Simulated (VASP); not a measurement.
Write the native input for VASP 6.6.1 that does the following.

```
Task                    : single point
Functional              : PBE
Potentials or basis     : VASP PAW PBE potentials, release 64 (Ce, B)
Cutoff                  : 420 eV
k mesh                  : 10 × 10 × 10
Occupations             : gaussian, width 0.05 eV
Spin                    : collinear spin, ferromagnetic start
Starting moments        : [1.26, 0.0] μB
Hubbard terms           : Ce f U = 5.0 eV
Dipole correction       : no
k mesh for the DOS      : 15 × 15 × 15
Occupations for the DOS : tetrahedron
Further INCAR settings  : ALGO = Normal; EDIFF = 1e-06; NBANDS = 18
```

Crystal: CeB.

```
Ce B
1.0
     0.00000    2.81472    2.81472
     2.81472    0.00000    2.81472
     2.81472    2.81472    0.00000
Ce B
1 1
Cartesian
  2.8147 2.8147 2.8147
  0.0000 0.0000 0.0000
```

The input as run:

POSCAR

```
CeB
1.0
    0.0000000000      2.8147235963      2.8147235963
    2.8147235963      0.0000000000      2.8147235963
    2.8147235963      2.8147235963      0.0000000000
Ce B
1 1
Direct
    0.5000000000      0.5000000000      0.5000000000
    0.0000000000      0.0000000000      0.0000000000
```

INCAR.step1

```
SYSTEM = CeB
PREC = Accurate ; ENCUT = 420
EDIFF = 1E-6 ; ISMEAR = 0
SIGMA = 0.05 ; LREAL = .FALSE.
LASPH = .TRUE. ; NELM = 200
ALGO = Normal ; ISIF = 2
LWAVE = .FALSE. ; LCHARG = .TRUE.
ISPIN = 2 ; MAGMOM = 1.26 0
LMAXMIX = 6 ; LDAU = .TRUE.
LDAUTYPE = 2 ; LDAUL = 3 -1
LDAUU = 5 0 ; LDAUJ = 0 0
LDAUPRINT = 1 ; GGA = PE
NBANDS = 18 ; GGA_COMPAT = .FALSE.
NEDOS = 2001 ; LORBIT = 11
```

KPOINTS.step1

```
regular mesh
0
G
  10 10 10
  0 0 0
```

INCAR.step2

```
SYSTEM = CeB
PREC = Accurate ; ENCUT = 420
EDIFF = 1E-6 ; ISMEAR = -5
SIGMA = 0.05 ; LREAL = .FALSE.
LASPH = .TRUE. ; NELM = 200
ALGO = Normal ; ISIF = 2
LWAVE = .FALSE. ; LCHARG = .FALSE.
ISPIN = 2 ; MAGMOM = 1.26 0
LORBIT = 11 ; LMAXMIX = 6
LDAU = .TRUE. ; LDAUTYPE = 2
LDAUL = 3 -1 ; LDAUU = 5 0
LDAUJ = 0 0 ; LDAUPRINT = 1
GGA = PE ; NBANDS = 18
NEDOS = 2001 ; ICHARG = 11
GGA_COMPAT = .FALSE.
```

KPOINTS.step2

```
regular mesh
0
G
  15 15 15
  0 0 0
```

Potentials or basis: VASP PAW PBE potentials, release 64 (Ce, B).

Command:

```bash
$ cat potpaw_PBE.64/Ce/POTCAR potpaw_PBE.64/B/POTCAR > POTCAR
$ cp INCAR.step1 INCAR
$ cp KPOINTS.step1 KPOINTS
$ mpirun -np 1 vasp_std > vasp.out
$ cp INCAR.step2 INCAR
$ cp KPOINTS.step2 KPOINTS
$ mpirun -np 1 vasp_std > vasp.out
```

Results of the run:

```
Net moment                                            : -0.01 μB per cell
Valence electrons inside the program's atomic spheres : Ce 9.35; B 1.60
```

Caveat: the magnetic or orbital state may not be the lowest; the moments typed at the start vanished in this run.

It took 6.3 min on 1 thread of Oxide Virtual Turin-like Processor (shared host), peak memory 0.23 GiB.
